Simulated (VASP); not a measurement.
# AgI in VASP: settings compared

The runs below take AgI through single point, with PBE, r2SCAN.

Program: VASP 6.6.1. These are calculated values, not measurements. Logs are shortened: lines on timing, memory, paths and dates and some standing lists are left out, and cuts for length are marked.

### 1 The cell of the first run

The structure is orthorhombic, space group Imm2 (No. 44). Conventional cell: a = 4.649 Å, b = 4.670 Å, c = 6.582 Å, α = 90.00°, β = 90.00°, γ = 90.00°. Ag (site symmetry mm2) has 4 I at 2.85 Å within 3.8 Å. Within 3.8 Å of I (site symmetry mm2) lie 4 Ag at 2.85 Å.

### 2 Single point, PBE (uniaxial x strain +0.5%)

File INCAR:

```
ALGO = Normal
EDIFF = 1E-6
ENCUT = 500
GGA = PE
GGA_COMPAT = False
ISIF = 2
ISMEAR = -1
LASPH = True
LCHARG = False
LREAL = False
LWAVE = False
NBANDS = 16
NELM = 120
PREC = Accurate
SIGMA = 0.02
```

File KPOINTS:

```
k-points
0
Gamma
  8 8 8
```

File POSCAR:

```
AgI
1.0
   -2.3347844074      2.3243249452      3.2907520921
    2.3347844074     -2.3243249452      3.2907520921
    2.3347844074      2.3243249452     -3.2907520921
Ag I
1 1
Direct
    0.2493810404      0.7493810404      0.5000000000
    0.0006189596      0.0006189596      0.0000000000
```

Potentials or basis: VASP PAW PBE potentials, release 64 (Ag, I).

Run with:

```sh
$ cat potpaw_PBE.64/Ag/POTCAR potpaw_PBE.64/I/POTCAR > POTCAR
$ mpirun -np 1 vasp_std > vasp.out
```

OUTCAR:

```text
EDIFF = 1E-6
   ENCUT = 500
   GGA = PE
   ISIF = 2
   ISMEAR = -1
   LASPH = True
   LREAL = False
   NELM = 120
   PREC = Accurate

 ion  position               nearest neighbor table
   1  0.249  0.749  0.500-   2 2.85   2 2.85   2 2.85   2 2.85
   2  0.001  0.001  0.000-   1 2.85   1 2.85   1 2.85   1 2.85

  LATTYP: Found a body centered orthorhombic cell.
 ALAT       =     4.6486498904
 B/A-ratio  =     1.0045000000
 C/A-ratio  =     1.4157883126

  Lattice vectors:

 A1 = (   2.3347844074,   2.3243249452,   3.2907520921)
 A2 = (  -2.3347844074,  -2.3243249452,   3.2907520921)
 A3 = (   2.3347844074,  -2.3243249452,  -3.2907520921)

Analysis of symmetry for initial positions (statically):
=====================================================================
 Subroutine PRICEL returns:
 Original cell was already a primitive cell.

 Routine SETGRP: Setting up the symmetry group for a
 body centered orthorhombic supercell.

 Subroutine GETGRP returns: Found  4 space group operations
 (whereof  4 operations were pure point group operations)
 out of a pool of  8 trial point group operations.

The static configuration has the point symmetry C_2v.

Analysis of symmetry for dynamics (positions and initial velocities):
=====================================================================
 Subroutine PRICEL returns:
 Original cell was already a primitive cell.

 Routine SETGRP: Setting up the symmetry group for a
 body centered orthorhombic supercell.

 Subroutine GETGRP returns: Found  4 space group operations
 (whereof  4 operations were pure point group operations)
 out of a pool of  8 trial point group operations.

The dynamic configuration has the point symmetry C_2v.

 Subroutine INISYM returns: Found  4 space group operations
 (whereof  4 operations are pure point group operations),
 and found     1 'primitive' translations

----------------------------------------------------------------------------------------

                                     Primitive cell

  volume of cell :      71.4330

  direct lattice vectors                    reciprocal lattice vectors
    -2.334784407  2.324324945  3.290752092     0.000000000  0.215116222  0.151940950
     2.334784407 -2.324324945  3.290752092     0.214152535  0.000000000  0.151940950
     2.334784407  2.324324945 -3.290752092     0.214152535  0.215116222  0.000000000

  length of vectors
     4.656474419  4.656474419  4.656474419     0.263364844  0.262578294  0.303539614

  position of ions in fractional coordinates (direct lattice)
     0.249381040  0.749381040  0.500000000
     0.000618960  0.000618960  0.000000000

  ion indices of the primitive-cell ions
   primitive index   ion index
                 1           1
                 2           2

----------------------------------------------------------------------------------------

 KPOINTS: k-points

Automatic generation of k-mesh.
 Grid dimensions read from file:
 generate k-points for:    8    8    8

 Generating k-lattice:

  Cartesian coordinates                     Fractional coordinates (reciprocal lattice)
     0.000000000  0.026889528  0.018992619     0.125000000  0.000000000  0.000000000
     0.026769067  0.000000000  0.018992619     0.000000000  0.125000000  0.000000000
     0.026769067  0.026889528  0.000000000     0.000000000  0.000000000  0.125000000

  Length of vectors
     0.032920606  0.032822287  0.037942452

  Shift w.r.t. Gamma in fractional coordinates (k-lattice)
     0.000000000  0.000000000  0.000000000

 Subroutine IBZKPT returns following result:
 ===========================================

 Found     95 irreducible k-points:

 Following reciprocal coordinates:
            Coordinates               Weight
  0.000000  0.000000  0.000000      1.000000
  0.125000  0.000000 -0.000000      4.000000
  0.250000  0.000000 -0.000000      4.000000
  0.375000  0.000000 -0.000000      4.000000
  0.500000  0.000000 -0.000000      2.000000
 -0.000000  0.125000  0.000000      4.000000
[... 16 lines left out ...]
  0.125000  0.375000  0.000000      8.000000
  0.250000  0.375000  0.000000      8.000000
 [... further k-points ...]
   k-points           NKPTS =     95   k-points in BZ     NKDIM =     95   number of bands    NBANDS=     16
   number of dos      NEDOS =    301   number of ions     NIONS =      2
   total plane-waves  NPLWV =  46656
   dimension x,y,z NGX =    36 NGY =   36 NGZ =   36
   dimension x,y,z NGXF=    72 NGYF=   72 NGZF=   72
   ions per type =               1   1
   NGX,Y,Z   is equivalent  to a cutoff of  12.85, 12.85, 12.85 a.u.
   NGXF,Y,Z  is equivalent  to a cutoff of  25.71, 25.71, 25.71 a.u.
 SYSTEM =  unknown system
   PREC   = accura    normal or accurate (medium, high low for compatibility)
   ISTART =      0    job   : 0-new  1-cont  2-samecut
   ICHARG =      2    charge: 1-file 2-atom 10-const
   ISPIN  =      1    spin polarized calculation?
   LNONCOLLINEAR =      F non collinear calculations
   LSORBIT =      F    spin-orbit coupling
   LASPH  =      T    aspherical Exc in radial PAW
   ENCUT  =  500.0 eV  36.75 Ry    6.06 a.u.   8.49  8.49  8.49*2*pi/ulx,y,z
   NELM   =    120;   NELMIN=  2; NELMDL= -5     # of ELM steps
   EDIFF  = 0.1E-05   stopping-criterion for ELM
   LREAL  =      F    real-space projection
   EDIFFG = 0.1E-04   stopping-criterion for IOM
   NSW    =      0    number of steps for IOM
   IBRION =     -1    ionic relax: 0-MD 1-quasi-New 2-CG
   NFREE  =      0    steps in history (QN), initial steepest desc. (CG)
   ISIF   =      2    stress and relaxation
   ISYM   =      2    0-nonsym 1-usesym 2-fastsym
   POTIM  = 0.5000    time-step for ionic-motion
   TEBEG  =    0.0;   TEEND  =   0.0 temperature during run
   PSTRESS=    0.0 pullay stress
   NELECT =      18.0000    total number of electrons
   NUPDOWN=      -1.0000    fix difference up-down
   EMIN   =  10.00;   EMAX   =-10.00  energy-range for DOS
   EFERMI =   0.00;   METHOD = LEGACY
   ISMEAR =    -1;   SIGMA  =   0.02  broadening in eV -4-tet -1-fermi 0-gaus
   EFERMI_NEDOS =   21; number of points for ismear=-14 and -15
   IALGO  =     38    algorithm
   IMIX   =      4    mixing-type and parameters
     AMIX     =   0.40;   BMIX     =  1.00
     AMIX_MAG =   1.60;   BMIX_MAG =  1.00
  volume/ion in A,a.u.               =      35.72       241.03
  Fermi-wavevector in a.u.,A,eV,Ry     =   1.034029  1.954032 14.547568  1.069216
  Thomas-Fermi vector in A             =   2.168304
   LORBIT       =      0    0 simple, 1 ext, 2 COOP (PROOUT), +10 PAW based schemes
   GGA     = PE    functional components
   LHFCALC =     F    Hartree Fock is set to
   AEXX    =    0.0000 exact exchange contribution
   IVDW    =     0    specifies the selected vdW correction
   LEPSILON=     F    determine dielectric tensor
   LRPA    =     F    only Hartree local field effects (RPA)
 non-spin polarized calculation
  energy-cutoff  :      500.00
  volume of cell :       71.43
 maximum number of plane-waves:      1838
 NGX is ok and might be reduce to    36
   NGX = 17   NGY = 17   NGZ = 17

 number of electron      18.0000002 magnetization

 Free energy of the ion-electron system (eV)
  ---------------------------------------------------
  ext. energy  EPLUGINS =         0.00000000
  ---------------------------------------------------
  free energy    TOTEN  =        -4.79021579 eV

  energy without entropy =       -4.79021579  energy(sigma->0) =       -4.79021579

 E-fermi :   3.0880     XC(G=0):  -8.2356

 val. band max:        2.6716306119   @ k =   0.0000   0.0000   0.0000
 cond. band min:       4.0140647804   @ k =   0.0000   0.0000   0.0000
 fundamental gap:      1.3424341686
 Fermi energy:         3.0879866464

 k-point     1 :       0.0000    0.0000    0.0000
  band No.  band energies     occupation
      1      -9.9064      2.00000
      2      -1.3074      2.00000
      3      -1.3009      2.00000
      4      -1.2956      2.00000
      5      -0.2252      2.00000
      6      -0.2244      2.00000
[... 8 lines left out ...]
     15      12.6611      0.00000
     16      12.6733      0.00000

 k-point     2 :       0.1250    0.0000   -0.0000
  band No.  band energies     occupation
      1      -9.8702      2.00000
      2      -1.3162      2.00000
      3      -1.2818      2.00000
      4      -1.2741      2.00000
      5      -0.2285      2.00000
      6      -0.2274      2.00000
[... 8 lines left out ...]
     15      12.1241      0.00000
     16      12.2098      0.00000

 k-point     3 :       0.2500    0.0000   -0.0000
  band No.  band energies     occupation
      1      -9.7805      2.00000
      2      -1.3306      2.00000
      3      -1.2217      2.00000
      4      -1.2159      2.00000
      5      -0.2279      2.00000
      6      -0.2262      2.00000
[... 8 lines left out ...]
     15      11.9232      0.00000
     16      12.0891      0.00000

 k-point     4 :       0.3750    0.0000   -0.0000
  band No.  band energies     occupation
      1      -9.6873      2.00000
      2      -1.2693      2.00000
      3      -1.1653      2.00000
      4      -1.1617      2.00000
      5      -0.2114      2.00000
      6      -0.2090      2.00000
[... 8 lines left out ...]
     15      12.5694      0.00000
     16      12.6069      0.00000
[... 324 lines left out ...]
 k-point    22 :      -0.0000    0.3750    0.0000
  band No.  band energies     occupation
      1      -9.6893      2.00000
      2      -1.2766      2.00000
      3      -1.1575      2.00000
      4      -1.1566      2.00000
      5      -0.2123      2.00000
      6      -0.2100      2.00000
[... 8 lines left out ...]
     15      12.5717      0.00000
     16      12.6131      0.00000

 k-point    23 :       0.1250    0.3750    0.0000
  band No.  band energies     occupation
      1      -9.6509      2.00000
      2      -1.1995      2.00000
      3      -1.1444      2.00000
      4      -1.1207      2.00000
      5      -0.2240      2.00000
      6      -0.1990      2.00000
[... 8 lines left out ...]
     15      12.4452      0.00000
     16      13.5616      0.00000

 k-point    24 :       0.2500    0.3750    0.0000
  band No.  band energies     occupation
      1      -9.6021      2.00000
      2      -1.2238      2.00000
      3      -1.0318      2.00000
      4      -0.9684      2.00000
      5      -0.2693      2.00000
      6      -0.2206      2.00000
[... 8 lines left out ...]
     15      12.4293      0.00000
     16      14.4180      0.00000

 [... further k-points ...]
[... 5 lines left out ...]
  --------------------------------------------------------------------------------------
  -------------------------------------------------------------------------------------
  Total        0.1936216      0.2277153      0.2138246      0.0000000      0.0000000      0.0000000
  in kB        4.3427571      5.1074485      4.7958927      0.0000000      0.0000000      0.0000000
  external PRESSURE =       4.7486994 kB  Pullay stress =       0.0000000 kB

 VOLUME and BASIS-vectors are now :
 -----------------------------------------------------------------------------
  energy-cutoff  :      500.00
  volume of cell :       71.43
      direct lattice vectors                 reciprocal lattice vectors
    -2.334784407  2.324324945  3.290752092     0.000000000  0.215116222  0.151940950
     2.334784407 -2.324324945  3.290752092     0.214152535  0.000000000  0.151940950
     2.334784407  2.324324945 -3.290752092     0.214152535  0.215116222  0.000000000

 POSITION                                       TOTAL-FORCE (eV/Angst)
 -----------------------------------------------------------------------------------
      2.33478      0.00000      1.64130         0.000000      0.000000      0.000473
      0.00000      0.00000      0.00407        -0.000000     -0.000000     -0.000473
 -----------------------------------------------------------------------------------
    total drift:                               -0.000000     -0.000000     -0.000196

  FREE ENERGIE OF THE ION-ELECTRON SYSTEM (eV)
  ---------------------------------------------------
  free  energy   TOTEN  =        -4.7902157888 eV

  energy  without entropy=       -4.7902157888  energy(sigma->0) =       -4.79021579
```

Wall time 68 s (1 thread of Intel Xeon Platinum 8488C (Sapphire Rapids), shared host); peak memory 0.27 GiB.

What came out:

```
Free energy            : -4.7902 eV
Pressure               : 0.5 GPa
Band gap on the k mesh : 1.34 eV
```

Levels at points of the mesh, in eV from the valence-band top:
| k point | band 5 | band 6 | band 7 | band 8 | band 9 | band 10 | band 11 | band 12 | band 13 | band 14 |
| --- | --- | --- | --- | --- | --- | --- | --- | --- | --- | --- |
| (0.00, 0.00, 0.00) | -2.90 | -2.90 | 0.00 | 0.00 | 0.00 | 1.34 | 5.80 | 5.82 | 5.84 | 8.89 |
| (0.50, 0.00, 0.00) | -2.87 | -2.87 | -2.77 | -0.67 | -0.66 | 2.77 | 6.27 | 6.28 | 7.15 | 9.18 |
| (0.00, 0.50, 0.00) | -2.87 | -2.87 | -2.77 | -0.67 | -0.66 | 2.79 | 6.29 | 6.30 | 7.13 | 9.19 |
| (0.50, 0.50, 0.00) | -2.82 | -2.79 | -2.45 | -1.65 | -1.65 | 3.73 | 3.86 | 8.36 | 9.49 | 9.50 |
| (0.50, 0.50, 0.50) | -2.82 | -2.79 | -2.45 | -1.66 | -1.64 | 3.72 | 3.86 | 8.37 | 9.49 | 9.50 |

Caveat: the cell differs from its parent crystal (uniaxial x strain +0.5%); spin-orbit coupling is left out, which moves the levels of the heavy elements.

### 3 Single point, r2SCAN

This run uses another cell than the first one, of 35.56 Å³/atom.

File POSCAR:

```
AgI
1.0
   -2.3243249452      2.3243249452      3.2907520921
    2.3243249452     -2.3243249452      3.2907520921
    2.3243249452      2.3243249452     -3.2907520921
Ag I
1 1
Direct
    0.2500000000      0.7500000000      0.5000000000
    0.0000000000      0.0000000000      0.0000000000
```

File INCAR.step1:

```
PREC = Accurate
ENCUT = 550
ISMEAR = 0
SIGMA = 0.01
LREAL = F
LASPH = T
NELM = 120
NBANDS = 16
GGA = PE
ALGO = Normal
EDIFF = 1E-5
LWAVE = T
LCHARG = F
GGA_COMPAT = F
```

File INCAR.step2:

```
PREC = Accurate
ENCUT = 550
EDIFF = 1E-6
ISMEAR = 0
SIGMA = 0.01
LREAL = F
LASPH = T
NELM = 120
ALGO = Normal
ISIF = 2
LWAVE = F
LCHARG = F
METAGGA = R2SCAN
LMIXTAU = T
NBANDS = 16
ISTART = 1
GGA_COMPAT = F
```

File KPOINTS:

```
Automatic mesh
0
Gamma
  8 8 8
```

Potentials or basis: VASP PAW PBE potentials, release 64 (Ag, I).

Run with:

```sh
$ cat potpaw_PBE.64/Ag/POTCAR potpaw_PBE.64/I/POTCAR > POTCAR
$ cp INCAR.step1 INCAR
$ mpirun -np 1 vasp_std > vasp.out
$ cp INCAR.step2 INCAR
$ mpirun -np 1 vasp_std > vasp.out
```

Run time: 2.9 min. Hardware: 1 thread of Intel Xeon Platinum 8488C (Sapphire Rapids), shared host; peak memory 0.26 GiB.

The run converged. Its results:

* Free energy: -46.5258 eV
* Pressure: -0.1 GPa
* Band gap on the k mesh: 1.79 eV

Levels at points of the mesh, in eV from the valence-band top:
| k point | band 6 | band 7 | band 8 | band 9 | band 10 | band 11 | band 12 | band 13 |
| --- | --- | --- | --- | --- | --- | --- | --- | --- |
| (0.00, 0.00, 0.00) | -2.94 | 0.00 | 0.00 | 0.00 | 1.79 | 6.30 | 6.31 | 6.31 |
| (0.50, 0.00, 0.00) | -2.91 | -2.81 | -0.68 | -0.68 | 3.22 | 6.71 | 6.71 | 7.45 |
| (0.50, 0.50, 0.00) | -2.83 | -2.46 | -1.70 | -1.70 | 3.98 | 4.23 | 8.85 | 10.18 |
| (0.50, 0.50, 0.50) | -2.83 | -2.46 | -1.70 | -1.70 | 3.99 | 4.23 | 8.84 | 10.18 |

Caveat: the PAW data sets were made with another functional, which shifts forces and pressure a little; spin-orbit coupling is left out, which moves the levels of the heavy elements.

(Continued in part 2 of 2.)
